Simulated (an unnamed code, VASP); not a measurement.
Two plane-wave programs on Zr27HClO54

```
CELL_PARAMETERS angstrom
10.79752 0.00000 0.00000
5.39876 9.35093 0.00000
0.00000 0.00000 22.84678
ATOMIC_POSITIONS crystal
Zr 0.11111 0.11111 0.14158
Zr 0.44444 0.11111 0.14158
Zr 0.77778 0.11111 0.14158
Zr 0.11111 0.44444 0.14158
Zr 0.44444 0.44444 0.14158
Zr 0.77778 0.44444 0.14158
Zr 0.11111 0.77778 0.14158
Zr 0.44444 0.77778 0.14158
Zr 0.77778 0.77778 0.14158
Zr 0.88739 0.22297 0.26734
Zr 0.22300 0.22229 0.26729
Zr 0.55696 0.22602 0.27000
Zr 0.88793 0.55562 0.26875
Zr 0.22348 0.55492 0.26686
Zr 0.55695 0.55038 0.26996
Zr 0.88792 0.88978 0.26876
Zr 0.22301 0.88804 0.26729
Zr 0.55149 0.89095 0.26829
Zr 0.00163 0.99456 0.39555
Zr 0.33071 0.00130 0.39415
Zr 0.66746 0.99456 0.39798
Zr 0.00165 0.33710 0.39555
Zr 0.33071 0.32916 0.39576
Zr 0.68888 0.32224 0.40285
Zr 0.01267 0.66029 0.39172
Zr 0.33068 0.67349 0.39577
Zr 0.66735 0.67112 0.39794
O 0.11365 0.10982 0.42879
O 0.44527 0.11009 0.42887
O 0.78919 0.09047 0.42678
O 0.10771 0.44389 0.42949
O 0.36490 0.48426 0.44940
O 0.78925 0.45363 0.42683
O 0.10770 0.78178 0.42949
O 0.44517 0.77805 0.42890
O 0.75808 0.78761 0.43399
O 0.88889 0.22222 0.17374
O 0.22222 0.22222 0.17374
O 0.55556 0.22222 0.17374
O 0.88889 0.55556 0.17374
O 0.22222 0.55556 0.17374
O 0.55556 0.55556 0.17374
O 0.88889 0.88889 0.17374
O 0.22222 0.88889 0.17374
O 0.55556 0.88889 0.17374
O 0.99751 0.00082 0.30232
O 0.32887 0.00225 0.30089
O 0.66148 0.01459 0.30483
O 0.99754 0.33500 0.30232
O 0.33593 0.32965 0.30034
O 0.67208 0.33067 0.29689
O 0.00687 0.66320 0.29639
O 0.33601 0.66768 0.30035
O 0.66154 0.65720 0.30480
O 0.11028 0.11152 0.23556
O 0.44507 0.10855 0.23580
O 0.78003 0.10793 0.23487
O 0.11161 0.44151 0.23555
O 0.44345 0.44493 0.23557
O 0.78007 0.44535 0.23485
O 0.11161 0.78021 0.23556
O 0.44506 0.77973 0.23580
O 0.77194 0.78071 0.23915
O 0.88773 0.22283 0.36558
O 0.22366 0.22295 0.36289
O 0.54603 0.25323 0.37090
O 0.88991 0.56917 0.36148
O 0.22380 0.55478 0.36080
O 0.54618 0.53425 0.37095
O 0.88994 0.87420 0.36147
O 0.22366 0.88672 0.36286
O 0.55400 0.88960 0.36049
O 0.00000 0.00000 0.10942
O 0.33333 0.00000 0.10942
O 0.66667 0.00000 0.10942
O 0.00000 0.33333 0.10942
O 0.33333 0.33333 0.10942
O 0.66667 0.33333 0.10942
O 0.00000 0.66667 0.10942
O 0.33333 0.66667 0.10942
O 0.66667 0.66667 0.10942
Cl 0.64480 0.34422 0.51039
H 0.43412 0.44961 0.48199
```

Alike in both runs: task single point; functional PBEsol; k mesh 1 × 1 × 1; occupations gaussian, width 0.03 eV; no spin polarisation.

|  | VASP | unnamed code |
| --- | --- | --- |
| version | VASP 6.6.1 | unnamed code |
| potentials or method | VASP PAW PBE potentials, release 64 (Zr_sv, O, Cl, H) | scalar-relativistic, plane waves, PAW |
| plane-wave cutoff (eV) | 520 | 420 |
| valence electrons in the cell | 656 | 656 |

|  | VASP | unnamed code | unnamed code less VASP |
| --- | --- | --- | --- |
| rms of the force components (eV/Å) | 0.151 | 0.155 | +0.0039 |

VASP's potentials were made for PBE, not for PBEsol. Atom by atom the forces differ by 0.016 eV/Å (rms over components).

The k mesh is coarse, so the values compare programs but aren't converged.

Time and hardware:

|  | VASP | unnamed code |
| --- | --- | --- |
| wall time | not given | 3.6 s |
| run on | 4 cores (one MPI rank each) | 4 threads |
| processor | Intel Xeon Platinum 8259CL (Skylake/Cascade Lake) | AMD EPYC 7R13 (Zen 3) |
| GPUs | none | 1 NVIDIA H100 GPU |
| launch command | `mpirun -np 4 vasp_gam > vasp.out` | not recorded |

Each run was timed once on a host shared with other jobs, which can slow it. A time includes anything else that the run computed. The unnamed code was a development build.
